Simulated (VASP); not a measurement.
# Si15SnC15 (a cell with a defect) in VASP: a series of runs, part 2 of 2

VASP 6.6.1. The steps go on from the part before.

**4. Single point, PBE**

File INCAR:

```
PREC = Accurate
ENCUT = 520
EDIFF = 1E-6
ISMEAR = -1
SIGMA = 0.01
LREAL = Auto
LASPH = T
NELM = 120
ALGO = Normal
ISIF = 2
LWAVE = F
LCHARG = F
GGA = PE
NBANDS = 88
GGA_COMPAT = F
```

File KPOINTS:

```
Automatic mesh
0
Gamma
  1 1 1
```

File POSCAR:

```
Si15SnC15
1.0
   -4.3797050000      4.3797050000     -4.3797050000
    4.3797050000      4.3797050000      4.3797050000
    4.3797050000     -4.3797050000     -4.3797050000
Si Sn C
15 1 15
Direct
    0.0035011490      0.0036598355      0.7453924408
   -0.0088318734      0.2376712587      0.4966955537
    0.0004266269      0.4964391437      0.2498763045
   -0.0006419382      0.7458683861      0.0187090226
    0.2362489026     -0.0091194498      0.4950383645
    0.2459188461      0.5113842142     -0.0087565258
    0.2560086809      0.7562203390      0.7540572938
    0.4966509160      0.0008844203      0.2497967329
    0.5112762161      0.2459855173     -0.0090341701
    0.5045444842      0.5049506759      0.7510519544
    0.5071426044      0.7627958961      0.5114778278
    0.7469209684     -0.0007312136      0.0191752641
    0.7554968885      0.2559468046      0.7540042080
    0.7623233757      0.5074129422      0.5113050993
    0.7445085913      0.7447873772      0.2590788649
    0.2817548214      0.2819936503      0.2502787288
    0.0025744885      0.2500391008      0.7486634374
    0.0151462256      0.4951580072      0.5045186833
   -0.0144768883      0.7375552691      0.2590857147
    0.2497188738      0.0029951789      0.7478907826
    0.0055789146      0.0044918550      0.0947120868
    0.2557263560      0.5428970673      0.2498134007
    0.2452691448      0.7618730029     -0.0035919086
    0.4944000795      0.0152728323      0.5039786926
    0.5425870007      0.2560075393      0.2494865522
    0.4947278413      0.4949316221     -0.0051196371
    0.5032580962      0.7531320032      0.7543332256
    0.7386313690     -0.0132409603      0.2599633994
    0.7619387607      0.2447974236     -0.0035220409
    0.7524397191      0.5031301195      0.7539682467
    0.7523398265      0.7526796896      0.5118083296
```

Potentials or basis: VASP PAW PBE potentials, release 64 (Si, Sn_d, C).

The run is started by

```
> cat potpaw_PBE.64/Si/POTCAR potpaw_PBE.64/Sn_d/POTCAR potpaw_PBE.64/C/POTCAR > POTCAR
> mpirun -np 1 vasp_gam > vasp.out
```

OUTCAR:

```text
PREC = Accurate
   ENCUT = 520
   EDIFF = 1E-6
   ISMEAR = -1
   LREAL = Auto
   LASPH = T
   NELM = 120
   ISIF = 2
   GGA = PE

 ion  position               nearest neighbor table
   1  0.004  0.004  0.745-  20 1.86  17 1.86  31 1.86   2 2.99   5 2.99  15 3.02  14 3.08  11 3.08
                             7 3.10  13 3.10  16 3.14   6 3.15   9 3.15
   2  0.991  0.238  0.497-  17 1.85  28 1.87  18 1.88  12 2.96   1 2.99   5 3.05  15 3.05  13 3.06
                             8 3.06   6 3.07  14 3.09   3 3.13  16 3.34
   3  0.000  0.496  0.250-  22 1.85  19 1.85  29 1.88  18 1.90   4 2.98   9 3.03   5 3.06  13 3.07
                            12 3.08  16 3.08  14 3.10   7 3.12  15 3.12   6 3.13   2 3.13  11 3.14
   4  0.999  0.746  0.019-  21 1.83  19 1.88  23 1.90  30 1.91   5 2.95   3 2.98   6 2.99  13 3.04
                            15 3.07  10 3.07   8 3.08  12 3.13  14 3.15  16 3.34
   5  0.236  0.991  0.495-  20 1.86  19 1.87  24 1.88   4 2.95   1 2.99   2 3.05  15 3.05   7 3.06
                             3 3.06   9 3.08  11 3.09   8 3.13  16 3.33
   6  0.246  0.511  0.991-  22 1.87  23 1.89  17 1.89  26 1.92   7 2.99   4 2.99  16 3.03   8 3.03
                            13 3.04   2 3.07  10 3.09  15 3.10   3 3.13   1 3.15
   7  0.256  0.756  0.754-  23 1.85  27 1.88  20 1.90  18 1.90   6 2.99   9 3.04  12 3.04  14 3.06
                            11 3.06   5 3.06   8 3.07  10 3.10   1 3.10   3 3.12
   8  0.497  0.001  0.250-  25 1.85  28 1.85  23 1.88  24 1.90  12 2.98   6 3.03   2 3.06   7 3.07
                             4 3.08  16 3.09  11 3.10  15 3.12  13 3.12   9 3.13   5 3.13  14 3.14
   9  0.511  0.246  0.991-  25 1.87  29 1.89  20 1.90  26 1.93  13 2.98  12 3.00   3 3.03   7 3.04
                            16 3.04   5 3.08  10 3.09  15 3.10   8 3.13   1 3.15
  10  0.505  0.505  0.751-  27 1.88  30 1.88  26 1.90  12 3.07   4 3.07  11 3.08  14 3.08   6 3.09
                             9 3.09   7 3.10  13 3.10  16 3.11
  11  0.507  0.763  0.511-  22 1.87  27 1.88  31 1.89  24 1.97  16 2.99  15 3.04  13 3.05   7 3.06
                             1 3.08  10 3.08   5 3.09   8 3.10   3 3.14  12 3.15
  12  0.747  0.999  0.019-  21 1.83  28 1.88  29 1.90  27 1.91   2 2.96   8 2.98   9 3.00   7 3.04
                            15 3.06  10 3.07   3 3.08   4 3.13  11 3.15  16 3.33
  13  0.755  0.256  0.754-  29 1.85  30 1.88  17 1.90  24 1.91   9 2.98   4 3.04   6 3.04  11 3.05
                             2 3.06  14 3.06   3 3.07  10 3.10   1 3.10   8 3.12
  14  0.762  0.507  0.511-  25 1.87  30 1.88  31 1.89  18 1.97  16 2.98  15 3.03   7 3.06  13 3.06
                             1 3.08  10 3.08   2 3.09   3 3.10   8 3.14   4 3.15
  15  0.745  0.745  0.259-  19 1.85  28 1.85  31 1.88  26 1.93   1 3.02  14 3.03  11 3.04   5 3.05
[... 229 lines left out ...]
  ext. energy  EPLUGINS =         0.00000000
  ---------------------------------------------------
  free energy    TOTEN  =      -219.51626127 eV

  energy without entropy =     -219.51626127  energy(sigma->0) =     -219.51626127

 E-fermi :   9.5829     XC(G=0): -11.3266

 val. band max:        9.3666660621   @ k =   0.0000   0.0000   0.0000
 cond. band min:       9.7996073657   @ k =   0.0000   0.0000   0.0000
 fundamental gap:      0.4329413036
 Fermi energy:         9.5828531878

 k-point     1 :       0.0000    0.0000    0.0000
  band No.  band energies     occupation
      1     -12.7194      2.00000
      2     -12.6764      2.00000
      3     -12.6084      2.00000
      4     -12.5449      2.00000
      5     -12.4954      2.00000
      6      -7.2037      2.00000
[... 71 lines left out ...]
     78      13.3046      0.00000
     79      13.4405      0.00000
 [bands above 79 left out]

------------------------ aborting loop because EDIFF is reached ----------------------------------------

  FORCE on cell =-STRESS in cart. coord.  units (eV):
  Direction    XX          YY          ZZ          XY          YZ          ZX
  --------------------------------------------------------------------------------------
  -------------------------------------------------------------------------------------
  Total        9.6333506     16.8405242      9.3118926     -4.2155529      4.2404697      3.6768765
  in kB       45.9296759     80.2918788     44.3970354    -20.0988198     20.2176176     17.5305302
  external PRESSURE =      56.8728634 kB  Pullay stress =       0.0000000 kB

 VOLUME and BASIS-vectors are now :
 -----------------------------------------------------------------------------
  energy-cutoff  :      520.00
  volume of cell :      336.04
      direct lattice vectors                 reciprocal lattice vectors
    -4.379705000  4.379705000 -4.379705000     0.000000000  0.114162940 -0.114162940
     4.379705000  4.379705000  4.379705000     0.114162940  0.114162940  0.000000000
     4.379705000 -4.379705000 -4.379705000     0.114162940  0.000000000 -0.114162940

 POSITION                                       TOTAL-FORCE (eV/Angst)
 -----------------------------------------------------------------------------------
      3.26529     -3.23324     -3.26390        -0.170403     -0.238096      0.162665
     -1.12471      3.20657     -5.47547         0.449901     -0.177687     -0.259081
      3.26677      1.08174      1.07800         0.071922      0.111535      0.179622
     -1.02827      7.56164     -1.19215        -0.301893     -0.023391     -0.147110
      5.47319      3.20634      1.13694         0.286986     -0.178691     -0.507415
      5.50401     -1.02459     -3.17869         0.048438     -0.097774     -0.066965
[... 23 lines left out ...]
      2.21026      2.19687     -4.39406        -0.169697     -0.003396     -0.018121
      2.24306      4.34997     -2.24008        -0.084256     -0.044238      0.084137
 -----------------------------------------------------------------------------------
    total drift:                                0.019099     -0.020971      0.008155

  FREE ENERGIE OF THE ION-ELECTRON SYSTEM (eV)
  ---------------------------------------------------
  free  energy   TOTEN  =      -219.5162612717 eV

  energy  without entropy=     -219.5162612713  energy(sigma->0) =     -219.51626127
```

OSZICAR:

```text
N       E                     dE             d eps       ncg     rms          rms(c)
DAV:   1     0.132032593475E+04    0.13203E+04   -0.63373E+04   176   0.163E+03
DAV:   2    -0.818453372712E+01   -0.13285E+04   -0.12457E+04   216   0.380E+02
DAV:   3    -0.234982543495E+03   -0.22680E+03   -0.21701E+03   208   0.149E+02
DAV:   4    -0.249154358066E+03   -0.14172E+02   -0.14036E+02   224   0.392E+01
DAV:   5    -0.249686713024E+03   -0.53235E+00   -0.53046E+00   240   0.812E+00    0.343E+01
DAV:   6    -0.219913348965E+03    0.29773E+02   -0.98173E+01   224   0.294E+01    0.151E+01
DAV:   7    -0.219654544751E+03    0.25880E+00   -0.11319E+01   224   0.921E+00    0.707E+00
DAV:   8    -0.219525317484E+03    0.12923E+00   -0.68873E-01   224   0.282E+00    0.265E+00
DAV:   9    -0.219514876334E+03    0.10441E-01   -0.97186E-02   200   0.114E+00    0.441E-01
DAV:  10    -0.219515375642E+03   -0.49931E-03   -0.14608E-02   232   0.416E-01    0.260E-01
DAV:  11    -0.219516079780E+03   -0.70414E-03   -0.21483E-03   200   0.163E-01    0.120E-01
DAV:  12    -0.219516243564E+03   -0.16378E-03   -0.34901E-04   216   0.664E-02    0.436E-02
DAV:  13    -0.219516260297E+03   -0.16733E-04   -0.63773E-05   216   0.280E-02    0.113E-02
DAV:  14    -0.219516261272E+03   -0.97478E-06   -0.69423E-06   216   0.105E-02
   1 F= -.21951626E+03 E0= -.21951626E+03  d E =-.359790E-09
```

Wall time 2.3 min (1 thread of Intel Xeon 8259CL, shared host); peak memory 0.4 GiB.

Results:

* Free energy: -219.5163 eV
* Pressure: 5.7 GPa
* Largest force: 3.478 eV/Å

Forces in eV/Å, atoms in the order of the input:
```
Si  -0.170 -0.238  0.163
Si   0.450 -0.178 -0.259
Si   0.072  0.112  0.180
Si  -0.302 -0.023 -0.147
Si   0.287 -0.179 -0.507
Si   0.048 -0.098 -0.067
Si   0.111 -0.044 -0.150
Si  -0.184  0.107 -0.076
Si   0.064 -0.099 -0.049
Si  -0.042  0.237  0.035
Si  -0.109 -0.068 -0.068
Si   0.154 -0.016  0.306
Si   0.145 -0.038 -0.115
Si   0.069 -0.070  0.098
Si   0.092  0.214 -0.084
Sn   1.168 -0.362 -1.184
C    0.181 -0.219 -0.295
C    0.001  0.013  0.067
C    0.260  0.333 -0.061
C    0.293 -0.226 -0.205
C   -2.368  0.648  2.463
C   -0.014 -0.151 -0.004
C   -0.160  0.068 -0.270
C   -0.071  0.020 -0.009
C    0.001 -0.149  0.004
C   -0.066  0.096  0.065
C    0.008 -0.011  0.165
C    0.059  0.294 -0.242
C    0.279  0.074  0.181
C   -0.170 -0.003 -0.018
C   -0.084 -0.044  0.084
```

Caveat: the k points lie up to 1.01 Å⁻¹ apart; spin-orbit coupling is left out, which moves the levels of the heavy elements.

**5. Single point, PBE**

File INCAR:

```
ALGO     = Normal         # electronic algorithm
EDIFF    = 1E-6           # SCF threshold, eV
ENCUT    = 520            # plane-wave cutoff, eV
GGA      = PE             # functional
GGA_COMPAT= False        
ISIF     = 2              # what is computed and relaxed
ISMEAR   = -1             # smearing method
LASPH    = True           # aspherical terms in the spheres
LCHARG   = False          # write CHGCAR
LREAL    = Auto         
LWAVE    = False          # write WAVECAR
NBANDS   = 88             # bands
NELECT   = 132.0        
NELM     = 120            # most SCF steps
PREC     = Accurate       # precision mode
SIGMA    = 0.01           # smearing width, eV
```

File KPOINTS:

```
k-points
0
Gamma
  1 1 1
```

File POSCAR:

```
Si15SnC15
1.0
   -4.3797050000      4.3797050000     -4.3797050000
    4.3797050000      4.3797050000      4.3797050000
    4.3797050000     -4.3797050000     -4.3797050000
Si Sn C
15 1 15
Direct
    0.0048814932      0.0052237537      0.7436267968
   -0.0137283219      0.2350418578      0.4858108023
    0.0006168224      0.4951728484      0.2526853978
   -0.0079484805      0.7401264469      0.0076145539
    0.2347055338     -0.0133951944      0.4858242736
    0.2488147033      0.5116231573     -0.0060952735
    0.2517974384      0.7541868688      0.7520567024
    0.4948542196      0.0009187833      0.2526835712
    0.5113088667      0.2491495432     -0.0060909353
    0.4967850574      0.4971264046      0.7495865589
    0.5089640741      0.7681536770      0.5120906545
    0.7398275683     -0.0076099874      0.0076356741
    0.7538502022      0.2521049934      0.7520360390
    0.7678271710      0.5092961741      0.5120871155
    0.7410631538      0.7413818967      0.2525980631
    0.2633896575      0.2637134236      0.2230102256
    0.0038484327      0.2535939064      0.7499693473
    0.0125664856      0.4982125508      0.5078092018
   -0.0175336010      0.7319596868      0.2488198406
    0.2532741360      0.0041946889      0.7499887550
    0.1631853059      0.1635483440      0.4015370898
    0.2583257320      0.5436046492      0.2513419283
    0.2403787470      0.7642817267     -0.0001725002
    0.4978609290      0.0128803196      0.5077947031
    0.5432905869      0.2586375110      0.2513414716
    0.4931623249      0.4934914566     -0.0050408646
    0.5030607084      0.7482646662      0.7526541171
    0.7316403730     -0.0172266169      0.2488212106
    0.7639635546      0.2407021706     -0.0001825465
    0.7479179534      0.5033760265      0.7526352802
    0.7535359117      0.7538670984      0.5119971551
```

The run is started by

```
> cat potpaw_PBE.64/Si/POTCAR potpaw_PBE.64/Sn_d/POTCAR potpaw_PBE.64/C/POTCAR > POTCAR
> mpirun -np 1 vasp_gam > vasp.out
```

Wall time 2.1 min (1 thread of Intel Xeon 8259CL, shared host); peak memory 0.4 GiB.

It converged, with:

| Quantity | Value |
| --- | --- |
| Free energy | -238.6394 eV |
| Largest force | 4.399 eV/Å |

Forces in eV/Å, atoms in the order of the input:
```
Si  -0.050  0.263  0.047
Si   0.205 -0.055  0.141
Si   0.048  0.127  0.157
Si  -0.639 -0.284  0.126
Si  -0.141 -0.052 -0.202
Si  -0.019 -0.078 -0.021
Si  -0.021 -0.045  0.103
Si  -0.154  0.128 -0.046
Si   0.021 -0.078  0.019
Si  -0.312 -0.193  0.311
Si  -0.179 -0.107 -0.016
Si  -0.129 -0.285  0.639
Si  -0.101 -0.046  0.022
Si   0.016 -0.108  0.179
Si  -0.050  0.122  0.050
Sn  -0.631 -0.714  0.627
C    0.116  0.065  0.136
C    0.135 -0.004  0.315
C   -0.027  0.396  0.237
C   -0.137  0.066 -0.115
C    3.035  0.938 -3.043
C   -0.191 -0.204 -0.038
C    0.000  0.046 -0.083
C   -0.313 -0.004 -0.136
C    0.039 -0.205  0.192
C   -0.057  0.001  0.057
C   -0.121 -0.105  0.192
C   -0.232  0.395  0.030
C    0.081  0.048  0.000
C   -0.191 -0.106  0.120
C   -0.001  0.077  0.001
```

Levels at points of the mesh, in eV from the Fermi level:
```csv
k point,band 63,band 64,band 65,band 66,band 67,band 68,band 69,band 70
"(0.00, 0.00, 0.00)",-0.85,-0.71,-0.63,-0.29,1.13,1.50,1.52,1.63
```

Caveat: the k points lie up to 1.01 Å⁻¹ apart; the cell carries a net charge on a neutralising background, which shifts energy and pressure; the cell is charged against a uniform background, so pressure and absolute levels hang on convention; spin-orbit coupling is left out, which moves the levels of the heavy elements.

**6. Overview**

| cell | pressure (GPa) | largest force (eV/Å) |
| --- | --- | --- |
| as given, atomic positions A | 5.1 | 3.82 |
| as given, atomic positions B | 4.8 | 0.04 |
| as given, atomic positions C | 5.7 | 3.48 |

Alike in all rows: task single point; level PBE; potentials or basis VASP PAW PBE potentials, release 64 (Si, Sn_d, C); no spin polarisation; k mesh 1 × 1 × 1; cutoff (eV) 520; smearing fermi-dirac 0.01 eV.

Caveats: all runs use coarse meshes; spin-orbit coupling is left out, which moves the levels of the heavy elements.

Absolute energies hang on the potentials; compare differences alone.
